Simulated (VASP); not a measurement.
# Sc2Hg (P6/mmm) in VASP: single point with PBE

Aim: the single point of Sc2Hg with PBE.

All numbers are computed with VASP 6.6.1; they aren't measurements. Logs are shortened: lines on timing, memory, paths and dates and some standing lists are left out, and cuts for length are marked.

## (1) The cell of the first run

Symmetry: P6/mmm, No. 191, hexagonal system. Conventional cell: a = 4.891 Å, b = 4.891 Å, c = 3.109 Å, α = 90.00°, β = 90.00°, γ = 120.00°. Within 3.7 Å of Sc (site symmetry -6m2) lie 5 Sc at 2.82 to 3.11 Å and 6 Hg at 3.22 Å. Hg (site symmetry 6/mmm) has 2 Hg at 3.11 Å and 12 Sc at 3.22 Å within 4.1 Å.

## (2) Single point, PBE

Contents of INCAR:

```
SYSTEM = Sc2Hg
ALGO = Normal
EDIFF = 1E-6
ENCUT = 500
GGA = PE
GGA_COMPAT = .FALSE.
ISIF = 2
ISMEAR = 0
LASPH = .TRUE.
LCHARG = .FALSE.
LREAL = .FALSE.
LWAVE = .FALSE.
NBANDS = 24
NELM = 120
PREC = Accurate
SIGMA = 0.1
```

Contents of KPOINTS:

```
k-points
0
G
  6 6 6
  0 0 0
```

Contents of POSCAR:

```
Sc2Hg
1.0
    4.8905595587      0.0000000000      0.0000000000
   -2.4452797793      4.2353488167      0.0000000000
    0.0000000000      0.0000000000      3.1088824979
Sc Hg
2 1
Direct
    0.3333333333      0.6666666667      0.5000000000
    0.6666666667      0.3333333333      0.5000000000
    0.0000000000      0.0000000000      0.0000000000
```

Potentials or basis: VASP PAW PBE potentials, release 64 (Sc_sv, Hg).

On the command line:

```bash
$ cat potpaw_PBE.64/Sc_sv/POTCAR potpaw_PBE.64/Hg/POTCAR > POTCAR
$ mpirun -np 1 vasp_std > vasp.out
```

OUTCAR:

```text
SYSTEM = Sc2Hg
   EDIFF = 1E-6
   ENCUT = 500
   GGA = PE
   ISIF = 2
   ISMEAR = 0
   LASPH = .TRUE.
   LREAL = .FALSE.
   NELM = 120
   PREC = Accurate

 ion  position               nearest neighbor table
   1  0.333  0.667  0.500-   2 2.82   2 2.82   2 2.82   3 3.22   3 3.22   3 3.22   3 3.22   3 3.22
                             3 3.22
   2  0.667  0.333  0.500-   1 2.82   1 2.82   1 2.82   3 3.22   3 3.22   3 3.22   3 3.22   3 3.22
                             3 3.22
   3  0.000  0.000  0.000-   1 3.22   2 3.22   1 3.22   2 3.22   2 3.22   2 3.22   1 3.22   1 3.22
                             2 3.22   2 3.22   1 3.22   1 3.22

  LATTYP: Found a hexagonal cell.
 ALAT       =     4.8905595587
 C/A-ratio  =     0.6356905505

  Lattice vectors:

 A1 = (   4.8905595587,   0.0000000000,   0.0000000000)
 A2 = (  -2.4452797793,   4.2353488167,   0.0000000000)
 A3 = (   0.0000000000,   0.0000000000,   3.1088824979)

Analysis of symmetry for initial positions (statically):
=====================================================================
 Subroutine PRICEL returns:
 Original cell was already a primitive cell.

 Routine SETGRP: Setting up the symmetry group for a
 hexagonal supercell.

 Subroutine GETGRP returns: Found 24 space group operations
 (whereof 24 operations were pure point group operations)
 out of a pool of 24 trial point group operations.

The static configuration has the point symmetry D_6h.

Analysis of symmetry for dynamics (positions and initial velocities):
=====================================================================
 Subroutine PRICEL returns:
 Original cell was already a primitive cell.

 Routine SETGRP: Setting up the symmetry group for a
 hexagonal supercell.

 Subroutine GETGRP returns: Found 24 space group operations
 (whereof 24 operations were pure point group operations)
 out of a pool of 24 trial point group operations.

The dynamic configuration has the point symmetry D_6h.

 Subroutine INISYM returns: Found 24 space group operations
 (whereof 24 operations are pure point group operations),
 and found     1 'primitive' translations

----------------------------------------------------------------------------------------

                                     Primitive cell

  volume of cell :      64.3950
[... 86 lines left out ...]
   LNONCOLLINEAR =      F non collinear calculations
   LSORBIT =      F    spin-orbit coupling
   LASPH  =      T    aspherical Exc in radial PAW
   ENCUT  =  500.0 eV  36.75 Ry    6.06 a.u.   8.92  8.92  5.67*2*pi/ulx,y,z
   NELM   =    120;   NELMIN=  2; NELMDL= -5     # of ELM steps
   EDIFF  = 0.1E-05   stopping-criterion for ELM
   LREAL  =      F    real-space projection
   EDIFFG = 0.1E-04   stopping-criterion for IOM
   NSW    =      0    number of steps for IOM
   IBRION =     -1    ionic relax: 0-MD 1-quasi-New 2-CG
   NFREE  =      0    steps in history (QN), initial steepest desc. (CG)
   ISIF   =      2    stress and relaxation
   ISYM   =      2    0-nonsym 1-usesym 2-fastsym
   POTIM  = 0.5000    time-step for ionic-motion
   TEBEG  =    0.0;   TEEND  =   0.0 temperature during run
   PSTRESS=    0.0 pullay stress
   NELECT =      34.0000    total number of electrons
   NUPDOWN=      -1.0000    fix difference up-down
   EMIN   =  10.00;   EMAX   =-10.00  energy-range for DOS
   EFERMI =   0.00;   METHOD = LEGACY
   ISMEAR =     0;   SIGMA  =   0.10  broadening in eV -4-tet -1-fermi 0-gaus
   EFERMI_NEDOS =   21; number of points for ismear=-14 and -15
   IALGO  =     38    algorithm
   IMIX   =      4    mixing-type and parameters
     AMIX     =   0.40;   BMIX     =  1.00
     AMIX_MAG =   1.60;   BMIX_MAG =  1.00
  volume/ion in A,a.u.               =      21.46       144.85
  Fermi-wavevector in a.u.,A,eV,Ry     =   1.323174  2.500437 23.820954  1.750791
  Thomas-Fermi vector in A             =   2.452802
   LORBIT       =      0    0 simple, 1 ext, 2 COOP (PROOUT), +10 PAW based schemes
   GGA     = PE    functional components
   LHFCALC =     F    Hartree Fock is set to
   AEXX    =    0.0000 exact exchange contribution
   IVDW    =     0    specifies the selected vdW correction
   LEPSILON=     F    determine dielectric tensor
   LRPA    =     F    only Hartree local field effects (RPA)
 non-spin polarized calculation
 Gauss-broadening in eV      SIGMA  =   0.10
  energy-cutoff  :      500.00
  volume of cell :       64.39
 maximum number of plane-waves:      1661
 NGX is ok and might be reduce to    36

 number of electron      33.9999993 magnetization

 Free energy of the ion-electron system (eV)
  ---------------------------------------------------
  ext. energy  EPLUGINS =         0.00000000
  ---------------------------------------------------
  free energy    TOTEN  =       -12.70364622 eV

  energy without entropy =      -12.68787054  energy(sigma->0) =      -12.69575838

 E-fermi :   4.5139     XC(G=0): -10.7628

 val. band max:        4.4590227783   @ k =   0.3333   0.1667   0.0000
 cond. band min:       4.5383843569   @ k =   0.5000  -0.0000   0.1667
 fundamental gap:      0.0793615786
 Fermi energy:         4.5139229705

 k-point     1 :       0.0000    0.0000    0.0000
  band No.  band energies     occupation
      1     -45.2674      2.00000
      2     -45.1077      2.00000
      3     -24.1552      2.00000
      4     -24.1552      2.00000
      5     -23.6707      2.00000
      6     -23.6508      2.00000
[... 637 lines left out ...]
     23       7.2457      0.00000
     24       7.6588      0.00000

 [... further k-points ...]

------------------------ aborting loop because EDIFF is reached ----------------------------------------

  FORCE on cell =-STRESS in cart. coord.  units (eV):
  Direction    XX          YY          ZZ          XY          YZ          ZX
  --------------------------------------------------------------------------------------
  -------------------------------------------------------------------------------------
  Total        0.6291168      0.6291168     -1.0855869      0.0000000      0.0000000      0.0000000
  in kB       15.6527197     15.6527197    -27.0099095      0.0000000      0.0000000      0.0000000
  external PRESSURE =       1.4318433 kB  Pullay stress =       0.0000000 kB

 VOLUME and BASIS-vectors are now :
 -----------------------------------------------------------------------------
  energy-cutoff  :      500.00
  volume of cell :       64.39
      direct lattice vectors                 reciprocal lattice vectors
     4.890559559  0.000000000  0.000000000     0.204475580  0.118054031  0.000000000
    -2.445279779  4.235348817  0.000000000     0.000000000  0.236108062  0.000000000
     0.000000000  0.000000000  3.108882498     0.000000000  0.000000000  0.321658989

 POSITION                                       TOTAL-FORCE (eV/Angst)
 -----------------------------------------------------------------------------------
     -0.00000      2.82357      1.55444         0.000000      0.000000     -0.000000
      2.44528      1.41178      1.55444        -0.000000      0.000000      0.000000
      0.00000      0.00000      0.00000        -0.000000      0.000000      0.000000
 -----------------------------------------------------------------------------------
    total drift:                                0.000000      0.000000     -0.000000

  FREE ENERGIE OF THE ION-ELECTRON SYSTEM (eV)
  ---------------------------------------------------
  free  energy   TOTEN  =       -12.7036462163 eV

  energy  without entropy=      -12.6878705412  energy(sigma->0) =      -12.69575838
```

OSZICAR:

```text
N       E                     dE             d eps       ncg     rms          rms(c)
DAV:   1     0.508132226032E+03    0.50813E+03   -0.16068E+04  1360   0.150E+03
DAV:   2     0.309470670314E+02   -0.47719E+03   -0.46469E+03  1544   0.540E+02
DAV:   3    -0.126284113934E+02   -0.43575E+02   -0.41684E+02  2224   0.181E+02
DAV:   4    -0.140809319348E+02   -0.14525E+01   -0.14367E+01  2056   0.313E+01
DAV:   5    -0.141030964097E+02   -0.22164E-01   -0.22127E-01  1944   0.367E+00    0.907E+00
DAV:   6    -0.128340655416E+02    0.12690E+01   -0.34035E+00  1936   0.179E+01    0.363E+00
DAV:   7    -0.127159861681E+02    0.11808E+00   -0.46724E-01  1952   0.597E+00    0.214E+00
DAV:   8    -0.127039812208E+02    0.12005E-01   -0.29873E-02  1904   0.178E+00    0.203E-01
DAV:   9    -0.127035768636E+02    0.40436E-03   -0.34351E-03  2048   0.582E-01    0.893E-02
DAV:  10    -0.127036514340E+02   -0.74570E-04   -0.19806E-04  2048   0.149E-01    0.474E-02
DAV:  11    -0.127036464905E+02    0.49435E-05   -0.48399E-05  2000   0.701E-02    0.768E-03
DAV:  12    -0.127036462163E+02    0.27426E-06   -0.11179E-06  1256   0.106E-02
   1 F= -.12703646E+02 E0= -.12695758E+02  d E =-.157757E-01
```

stdout:

```text
POSCAR found type information on POSCAR ScHg
 POSCAR found :  2 types and       3 ions
 scaLAPACK will be used
 LDA part: xc-table for (Slater+PW92), standard interpolation
 POSCAR, INCAR and KPOINTS ok, starting setup
 FFT: planning ... GRIDC
 FFT: planning ... GRID_SOFT
 FFT: planning ... GRID
 WAVECAR not read
 entering main loop
```

Wall time 29 s (1 thread of Intel Xeon (Emerald Rapids), shared host); peak memory 0.2 GiB.

Results:

```
Free energy            : -12.7036 eV
Pressure               : 0.1 GPa
Band gap on the k mesh : zero (bands 17 and 18 overlap by 0.24 eV)
```

Stress tensor (GPa, compression positive):
```
 1.57  0.00  0.00
 0.00  1.57  0.00
 0.00  0.00 -2.70
```

Caveat: spin-orbit coupling is left out, which moves the levels of the heavy elements.

The gap in the log of VASP goes by the Fermi energy; the results here count the filled bands.